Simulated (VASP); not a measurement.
# LiBr in VASP: settings compared

The runs below take LiBr through single point, with PBE+D3(BJ), LDA, PBE.

Everything below comes from runs of VASP 6.6.1. Logs are shortened: lines on timing, memory, paths and dates and some standing lists are left out, and cuts for length are marked.

## (1) The cell of the first run

The structure is tetragonal, space group I4mm (No. 107). Conventional cell: a = 3.850 Å, b = 3.850 Å, c = 5.445 Å, α = 90.00°, β = 90.00°, γ = 90.00°. Li (site symmetry 4mm) has 6 Br at 2.67 to 2.77 Å within 3.5 Å. Within 3.5 Å of Br (site symmetry 4mm) lie 6 Li at 2.67 to 2.77 Å.

## (2) Single point, PBE+D3(BJ)

Contents of INCAR:

```
PREC = Accurate
ENCUT = 750
EDIFF = 1E-6
ISMEAR = -1
SIGMA = 0.008617333262145177
LREAL = False
LASPH = True
NELM = 120
ALGO = Normal
ISIF = 2
LWAVE = False
LCHARG = False
GGA = PE
IVDW = 12
NBANDS = 12
GGA_COMPAT = False
```

Contents of KPOINTS:

```
regular mesh
0
Gamma
  2 2 2
```

Contents of POSCAR:

```
LiBr
1.0
    0.0000000000      2.7226905798      2.7226905798
    2.7226905798      0.0000000000      2.7226905798
    2.7226905798      2.7226905798      0.0000000000
Li Br
1 1
Direct
    0.0000000000      0.0000000000      0.0000000000
    0.5091820937      0.4908179063      0.5091820937
```

Potentials or basis: VASP PAW PBE potentials, release 64 (Li_sv, Br).

The run is started by

```
$ cat potpaw_PBE.64/Li_sv/POTCAR potpaw_PBE.64/Br/POTCAR > POTCAR
$ mpirun -np 1 vasp_std > vasp.out
```

OUTCAR:

```text
PREC = Accurate
   ENCUT = 750
   EDIFF = 1E-6
   ISMEAR = -1
   LREAL = False
   LASPH = True
   NELM = 120
   ISIF = 2
   GGA = PE
   IVDW = 12
 IVDW          = 12

 ion  position               nearest neighbor table
   1  0.000  0.000  0.000-   2 2.67
   2  0.509  0.491  0.509-   1 2.67

  LATTYP: Found a face centered cubic cell.
 ALAT       =     5.4453811596

  Lattice vectors:

 A1 = (   0.0000000000,   2.7226905798,   2.7226905798)
 A2 = (   2.7226905798,   0.0000000000,   2.7226905798)
 A3 = (   2.7226905798,   2.7226905798,   0.0000000000)

Analysis of symmetry for initial positions (statically):
=====================================================================
 Subroutine PRICEL returns:
 Original cell was already a primitive cell.

 Routine SETGRP: Setting up the symmetry group for a
 face centered cubic supercell.

 Subroutine GETGRP returns: Found  8 space group operations
 (whereof  8 operations were pure point group operations)
 out of a pool of 48 trial point group operations.

The static configuration has the point symmetry C_4v.

Analysis of symmetry for dynamics (positions and initial velocities):
=====================================================================
 Subroutine PRICEL returns:
 Original cell was already a primitive cell.

 Routine SETGRP: Setting up the symmetry group for a
 face centered cubic supercell.

 Subroutine GETGRP returns: Found  8 space group operations
 (whereof  8 operations were pure point group operations)
 out of a pool of 48 trial point group operations.

The dynamic configuration has the point symmetry C_4v.

 Subroutine INISYM returns: Found  8 space group operations
 (whereof  8 operations are pure point group operations),
 and found     1 'primitive' translations

----------------------------------------------------------------------------------------

                                     Primitive cell

  volume of cell :      40.3669

  direct lattice vectors                    reciprocal lattice vectors
     0.000000000  2.722690580  2.722690580    -0.183641874  0.183641874  0.183641874
     2.722690580  0.000000000  2.722690580     0.183641874 -0.183641874  0.183641874
     2.722690580  2.722690580  0.000000000     0.183641874  0.183641874 -0.183641874

  length of vectors
     3.850465944  3.850465944  3.850465944     0.318077056  0.318077056  0.318077056

  position of ions in fractional coordinates (direct lattice)
     0.000000000  0.000000000  0.000000000
     0.509182094  0.490817906  0.509182094

  ion indices of the primitive-cell ions
   primitive index   ion index
                 1           1
                 2           2

----------------------------------------------------------------------------------------

 KPOINTS: regular mesh

Automatic generation of k-mesh.
 Grid dimensions read from file:
 generate k-points for:    2    2    2

 Generating k-lattice:

  Cartesian coordinates                     Fractional coordinates (reciprocal lattice)
    -0.091820937  0.091820937  0.091820937     0.500000000  0.000000000  0.000000000
     0.091820937 -0.091820937  0.091820937     0.000000000  0.500000000  0.000000000
     0.091820937  0.091820937 -0.091820937     0.000000000  0.000000000  0.500000000

  Length of vectors
     0.159038528  0.159038528  0.159038528

  Shift w.r.t. Gamma in fractional coordinates (k-lattice)
     0.000000000  0.000000000  0.000000000

 Subroutine IBZKPT returns following result:
 ===========================================

 Found      4 irreducible k-points:

 Following reciprocal coordinates:
            Coordinates               Weight
  0.000000  0.000000  0.000000      1.000000
  0.500000  0.000000  0.000000      4.000000
  0.500000  0.500000  0.000000      2.000000
  0.500000  0.000000  0.500000      1.000000
   k-points           NKPTS =      4   k-points in BZ     NKDIM =      4   number of bands    NBANDS=     12
   number of dos      NEDOS =    301   number of ions     NIONS =      2
   total plane-waves  NPLWV =  46656
   dimension x,y,z NGX =    36 NGY =   36 NGZ =   36
   dimension x,y,z NGXF=    72 NGYF=   72 NGZF=   72
   ions per type =               1   1
   NGX,Y,Z   is equivalent  to a cutoff of  15.54, 15.54, 15.54 a.u.
   NGXF,Y,Z  is equivalent  to a cutoff of  31.09, 31.09, 31.09 a.u.
 SYSTEM =  unknown system
   PREC   = accura    normal or accurate (medium, high low for compatibility)
   ISTART =      0    job   : 0-new  1-cont  2-samecut
   ICHARG =      2    charge: 1-file 2-atom 10-const
   ISPIN  =      1    spin polarized calculation?
   LNONCOLLINEAR =      F non collinear calculations
   LSORBIT =      F    spin-orbit coupling
   LASPH  =      T    aspherical Exc in radial PAW
   ENCUT  =  750.0 eV  55.12 Ry    7.42 a.u.   8.60  8.60  8.60*2*pi/ulx,y,z
   NELM   =    120;   NELMIN=  2; NELMDL= -5     # of ELM steps
   EDIFF  = 0.1E-05   stopping-criterion for ELM
   LREAL  =      F    real-space projection
   EDIFFG = 0.1E-04   stopping-criterion for IOM
   NSW    =      0    number of steps for IOM
   IBRION =     -1    ionic relax: 0-MD 1-quasi-New 2-CG
   NFREE  =      0    steps in history (QN), initial steepest desc. (CG)
   ISIF   =      2    stress and relaxation
   ISYM   =      2    0-nonsym 1-usesym 2-fastsym
   POTIM  = 0.5000    time-step for ionic-motion
   TEBEG  =    0.0;   TEEND  =   0.0 temperature during run
   PSTRESS=    0.0 pullay stress
   NELECT =      10.0000    total number of electrons
   NUPDOWN=      -1.0000    fix difference up-down
   EMIN   =  10.00;   EMAX   =-10.00  energy-range for DOS
   EFERMI =   0.00;   METHOD = LEGACY
   ISMEAR =    -1;   SIGMA  =   0.01  broadening in eV -4-tet -1-fermi 0-gaus
   EFERMI_NEDOS =   21; number of points for ismear=-14 and -15
   IALGO  =     38    algorithm
   IMIX   =      4    mixing-type and parameters
     AMIX     =   0.40;   BMIX     =  1.00
     AMIX_MAG =   1.60;   BMIX_MAG =  1.00
  volume/ion in A,a.u.               =      20.18       136.20
  Fermi-wavevector in a.u.,A,eV,Ry     =   1.028174  1.942967 14.383282  1.057141
  Thomas-Fermi vector in A             =   2.162157
   LORBIT       =      0    0 simple, 1 ext, 2 COOP (PROOUT), +10 PAW based schemes
   GGA     = PE    functional components
   LHFCALC =     F    Hartree Fock is set to
   AEXX    =    0.0000 exact exchange contribution
   IVDW    =    12    specifies the selected vdW correction
   LEPSILON=     F    determine dielectric tensor
   LRPA    =     F    only Hartree local field effects (RPA)
 non-spin polarized calculation
  energy-cutoff  :      750.00
  volume of cell :       40.37
 maximum number of plane-waves:      1893
 NGX is ok and might be reduce to    36
   NGX = 17   NGY = 17   NGZ = 17

 number of electron      10.0000002 magnetization

 Free energy of the ion-electron system (eV)
  ---------------------------------------------------
  ext. energy  EPLUGINS =         0.00000000
  ---------------------------------------------------
  free energy    TOTEN  =        -5.95183215 eV

  energy without entropy =       -5.95183215  energy(sigma->0) =       -5.95183215

 E-fermi :   1.1409     XC(G=0):  -8.4376

 val. band max:        0.7869610280   @ k =   0.0000   0.0000   0.0000
 cond. band min:       5.7775822851   @ k =   0.0000   0.0000   0.0000
 fundamental gap:      4.9906212571
 Fermi energy:         1.1409134352

 k-point     1 :       0.0000    0.0000    0.0000
  band No.  band energies     occupation
      1     -44.0264      2.00000
      2     -12.7023      2.00000
      3       0.7839      2.00000
      4       0.7870      2.00000
      5       0.7870      2.00000
      6       5.7776      0.00000
      7      11.1641      0.00000
      8      11.1641      0.00000
      9      11.1802      0.00000
     10      12.9327      0.00000
     11      12.9626      0.00000
     12      12.9626      0.00000

 k-point     2 :       0.5000    0.0000    0.0000
  band No.  band energies     occupation
      1     -44.0252      2.00000
      2     -12.1769      2.00000
      3      -2.2845      2.00000
      4       0.5059      2.00000
      5       0.5084      2.00000
      6       6.3113      0.00000
      7       8.7111      0.00000
      8       8.7151      0.00000
      9      12.7793      0.00000
     10      14.8303      0.00000
     11      16.5541      0.00000
     12      16.5567      0.00000

 k-point     3 :       0.5000    0.5000    0.0000
  band No.  band energies     occupation
      1     -44.0248      2.00000
      2     -11.9612      2.00000
      3      -2.2958      2.00000
      4      -0.4433      2.00000
      5      -0.4409      2.00000
      6       6.8995      0.00000
      7       7.7283      0.00000
      8      12.6364      0.00000
      9      13.2843      0.00000
     10      13.2906      0.00000
     11      16.5432      0.00000
     12      18.3486      0.00000

 k-point     4 :       0.5000    0.0000    0.5000
  band No.  band energies     occupation
      1     -44.0248      2.00000
      2     -11.9614      2.00000
      3      -2.2961      2.00000
      4      -0.4419      2.00000
      5      -0.4419      2.00000
      6       6.8999      0.00000
      7       7.7344      0.00000
      8      12.6469      0.00000
      9      13.2783      0.00000
     10      13.2783      0.00000
     11      16.5458      0.00000
     12      18.3475      0.00000

------------------------ aborting loop because EDIFF is reached ----------------------------------------

 Edisp (eV)   -0.49549

 E8    (eV) :    -0.2018

  FORCE on cell =-STRESS in cart. coord.  units (eV):
  Direction    XX          YY          ZZ          XY          YZ          ZX
  --------------------------------------------------------------------------------------
  -------------------------------------------------------------------------------------
  Total       1.16255     1.18324     1.16255    -0.00000     0.00000     0.00000
  in kB      46.14213    46.96347    46.14213    -0.00000     0.00000     0.00000
  external pressure =       46.42 kB  Pullay stress =        0.00 kB

 VOLUME and BASIS-vectors are now :
 -----------------------------------------------------------------------------
  energy-cutoff  :      750.00
  volume of cell :       40.37
      direct lattice vectors                 reciprocal lattice vectors
     0.000000000  2.722690580  2.722690580    -0.183641874  0.183641874  0.183641874
     2.722690580  0.000000000  2.722690580     0.183641874 -0.183641874  0.183641874
     2.722690580  2.722690580  0.000000000     0.183641874  0.183641874 -0.183641874

 POSITION                                       TOTAL-FORCE (eV/Angst)
 -----------------------------------------------------------------------------------
      0.00000      0.00000      0.00000         0.000000      0.007926      0.000000
      2.72269      2.77269      2.72269         0.000000     -0.007926      0.000000
 -----------------------------------------------------------------------------------
    total drift:                               -0.000000     -0.000022     -0.000000

  FREE ENERGIE OF THE ION-ELECTRON SYSTEM (eV)
  ---------------------------------------------------
  free  energy   TOTEN  =        -6.4473259600 eV

  energy  without entropy=       -6.4473259600  energy(sigma->0) =       -6.44732596
```

Wall time 11 s (1 thread of Intel Xeon 8259CL, shared host); peak memory 0.2 GiB.

Results:

```yaml
Free_energy: -6.4473 eV
Pressure: 4.6 GPa
Largest_force: 0.008 eV/Å
Band_gap_on_the_k_mesh: 4.99 eV, direct
Dispersion_energy_per_atom: -0.248 eV
```

Forces in eV/Å, atoms in the order of the input:
```
Li   0.000  0.008  0.000
Br   0.000 -0.008  0.000
```

Stress tensor (GPa, compression positive):
```
4.61 0.00 0.00
0.00 4.70 0.00
0.00 0.00 4.61
```

Caveat: the k points lie up to 1.00 Å⁻¹ apart; three body term missing.

## (3) Single point, LDA

Contents of INCAR:

```
PREC     = Accurate       # precision mode
ENCUT    = 750            # plane-wave cutoff, eV
EDIFF    = 1E-6           # SCF threshold, eV
ISMEAR   = 0              # smearing method
SIGMA    = 0.1            # smearing width, eV
LREAL    = False          # projectors in reciprocal space
LASPH    = True           # aspherical terms in the spheres
NELM     = 120            # most SCF steps
ALGO     = Normal         # electronic algorithm
ISIF     = 2              # what is computed and relaxed
LWAVE    = False          # write WAVECAR
LCHARG   = True           # write CHGCAR
LELF     = True           # ELF
LVHAR    = True         
ISYM     = 0            
NBANDS   = 12             # bands
GGA_COMPAT= False
```

Contents of KPOINTS:

```
Automatic mesh
0
Gamma
  2 2 2
  0.56 0.88 0.26
```

Edit POSCAR of step 2 so:

```diff
@@ -9,2 +9,2 @@
     0.0000000000      0.0000000000      0.0000000000
-    0.5091820937      0.4908179063      0.5091820937
+    0.5000000000      0.5000000000      0.5000000000
```

Potentials or basis: VASP PAW LDA potentials, release 64 (Li_sv, Br).

The run is started by

```
$ cat potpaw_LDA.64/Li_sv/POTCAR potpaw_LDA.64/Br/POTCAR > POTCAR
$ mpirun -np 1 vasp_std > vasp.out
```

Run time: 2.9 min. Hardware: 1 thread of Intel Xeon 8259CL, shared host; peak memory 0.29 GiB.

The run converged. Its results:

```
Free energy            : -7.5422 eV
Pressure               : -3.6 GPa
Band gap on the k mesh : 6.77 eV, direct
```

Levels at points of the mesh, in eV from the valence-band top:
| k point | band 2 | band 3 | band 4 | band 5 | band 6 | band 7 | band 8 | band 9 |
| --- | --- | --- | --- | --- | --- | --- | --- | --- |
| (-0.22, -0.06, 0.13) | -13.12 | -1.68 | -0.70 | 0.00 | 6.77 | 8.66 | 8.93 | 9.82 |

Caveat: the k points lie up to 1.00 Å⁻¹ apart. A k mesh can miss the band edges.

## (4) Single point, PBE

Contents of INCAR:

```
ALGO     = Normal         # electronic algorithm
EDIFF    = 1E-6           # SCF threshold, eV
ENCUT    = 750            # plane-wave cutoff, eV
GGA      = PE             # functional
GGA_COMPAT= F            
ISIF     = 2              # what is computed and relaxed
ISMEAR   = 1              # smearing method
LASPH    = T              # aspherical terms in the spheres
LCHARG   = F              # write CHGCAR
LREAL    = F              # projectors in reciprocal space
LWAVE    = F              # write WAVECAR
NBANDS   = 12             # bands
NELM     = 120            # most SCF steps
PREC     = Accurate       # precision mode
SIGMA    = 0.1            # smearing width, eV
```

Contents of KPOINTS:

```
k-points
0
Gamma
  4 4 4
```

POSCAR is that of step 3.

Potentials or basis: VASP PAW PBE potentials, release 64 (Li_sv, Br).

The run is started by

```
$ cat potpaw_PBE.64/Li_sv/POTCAR potpaw_PBE.64/Br/POTCAR > POTCAR
$ mpirun -np 1 vasp_std > vasp.out
```

Wall time 16 s (1 thread of Intel Xeon 8259CL, shared host); peak memory 0.2 GiB.

It converged, with:

```
Free energy            : -6.6251 eV
Pressure               : 1.1 GPa
Band gap on the k mesh : 5.07 eV, direct
```

Levels at points of the mesh, in eV from the valence-band top:
```tsv
k point	band 1	band 2	band 3	band 4	band 5	band 6	band 7	band 8	band 9	band 10
(0.00, 0.00, 0.00)	-44.37	-13.54	0.00	0.00	0.00	5.07	10.52	10.52	10.52	12.37
(0.50, 0.00, 0.00)	-44.37	-13.03	-3.01	-0.28	-0.28	5.64	8.11	8.11	12.06	14.17
(0.50, 0.50, 0.00)	-44.37	-12.82	-3.02	-1.20	-1.20	6.29	7.06	11.88	12.64	12.64
```

Caveat: the k points lie up to 0.50 Å⁻¹ apart.

## (5) Single point, PBE+D3(BJ)

Contents of INCAR:

```
SYSTEM = LiBr
PREC = Accurate
ENCUT = 750
EDIFF = 1E-6
ISMEAR = -5
SIGMA = 0.1
LREAL = .FALSE.
LASPH = .TRUE.
NELM = 120
ALGO = Normal
ISIF = 2
LWAVE = .FALSE.
LCHARG = .FALSE.
GGA = PE
IVDW = 12
NBANDS = 12
GGA_COMPAT = .FALSE.
```

Contents of KPOINTS:

```
Automatic mesh
0
G
  4 4 4
  0 0 0
```

POSCAR is that of step 4.

The run is started by

```
$ cat potpaw_PBE.64/Li_sv/POTCAR potpaw_PBE.64/Br/POTCAR > POTCAR
$ mpirun -np 1 vasp_std > vasp.out
```

Run time: 17 s. Hardware: 1 thread of Intel Xeon 8259CL, shared host; peak memory 0.2 GiB.

The run converged. Its results:

* Free energy: -7.1209 eV
* Pressure: -0.9 GPa
* Band gap on the k mesh: 5.07 eV, direct
* Dispersion energy per atom: -0.248 eV

Levels at points of the mesh, in eV from the valence-band top:
| k point | band 1 | band 2 | band 3 | band 4 | band 5 | band 6 | band 7 | band 8 | band 9 | band 10 |
| --- | --- | --- | --- | --- | --- | --- | --- | --- | --- | --- |
| (0.00, 0.00, 0.00) | -44.37 | -13.54 | 0.00 | 0.00 | 0.00 | 5.07 | 10.52 | 10.52 | 10.52 | 12.37 |
| (0.50, 0.00, 0.00) | -44.37 | -13.03 | -3.01 | -0.28 | -0.28 | 5.64 | 8.11 | 8.11 | 12.06 | 14.17 |
| (0.50, 0.50, 0.00) | -44.37 | -12.82 | -3.02 | -1.20 | -1.20 | 6.29 | 7.06 | 11.88 | 12.64 | 12.64 |

Caveat: the k points lie up to 0.50 Å⁻¹ apart; three body term missing.

## (6) Single point, PBE

Contents of INCAR:

```
SYSTEM = LiBr
PREC = Accurate
ENCUT = 750
EDIFF = 1E-6
ISMEAR = 0
SIGMA = 0.1
LREAL = .False.
LASPH = .True.
NELM = 120
ALGO = Normal
ISIF = 2
LWAVE = .False.
LCHARG = .True.
GGA = PE
LELF = .True.
LVHAR = .True.
NBANDS = 12
GGA_COMPAT = .False.
```

Contents of KPOINTS:

```
Automatic mesh
0
Gamma
  4 4 4
  0 0 0
```

Contents of POSCAR:

```
LiBr
1.0
    0.0000000000      2.7226905798      2.7226905798
    2.7226905798      0.0000000000      2.7226905798
    2.7226905798      2.7226905798      0.0000000000
Li Br
1 1
Direct
    0.5170000000      0.7710000000      0.2060000000
    1.0170000000      1.2710000000      0.7060000000
```

Potentials or basis: VASP PAW PBE potentials, release 64 (Li_sv, Br).

The run is started by

```
$ cat potpaw_PBE.64/Li_sv/POTCAR potpaw_PBE.64/Br/POTCAR > POTCAR
$ mpirun -np 1 vasp_std > vasp.out
```

It took 20 s on 1 thread of Intel Xeon 8259CL, shared host; peak memory 0.19 GiB.

The run converged. Its results:

```yaml
Free_energy: -6.6255 eV
Pressure: 1.1 GPa
Band_gap_on_the_k_mesh: 5.07 eV, direct
```

Levels at points of the mesh, in eV from the valence-band top:
```
           k point  band 2  band 3  band 4  band 5  band 6  band 7  band 8  band 9
(0.00, 0.00, 0.00)  -13.54    0.00    0.00    0.00    5.07   10.52   10.52   10.52
(0.50, 0.00, 0.00)  -13.03   -3.01   -0.28   -0.28    5.64    8.11    8.11   12.06
(0.50, 0.50, 0.00)  -12.82   -3.02   -1.20   -1.20    6.29    7.06   11.88   12.64
```

Caveat: the k points lie up to 0.50 Å⁻¹ apart. Expect the measured gap to be larger: semilocal functionals such as PBE lack the derivative discontinuity.

## (7) Summary

```tsv
level	potentials or basis	k mesh	smearing	gap on the mesh (eV)	pressure (GPa)
PBE+D3(BJ)	VASP PAW PBE potentials, release 64 (Li_sv, Br)	2 × 2 × 2	fermi-dirac 0.00861733 eV	4.99	4.6
LDA	VASP PAW LDA potentials, release 64 (Li_sv, Br)	2 × 2 × 2, shifted	gaussian 0.1 eV	6.77	-3.6
PBE	VASP PAW PBE potentials, release 64 (Li_sv, Br)	4 × 4 × 4	methfessel-paxton 0.1 eV	5.07	1.1
PBE+D3(BJ)	VASP PAW PBE potentials, release 64 (Li_sv, Br)	4 × 4 × 4	tetrahedron	5.07	-0.9
PBE	VASP PAW PBE potentials, release 64 (Li_sv, Br)	4 × 4 × 4	gaussian 0.1 eV	5.07	1.1
```

Alike in all rows: task single point; no spin polarisation; cell as given; cutoff (eV) 750.

Caveats: all runs use coarse meshes; three body term missing (some runs).

Absolute energies hang on the potentials; compare differences alone.
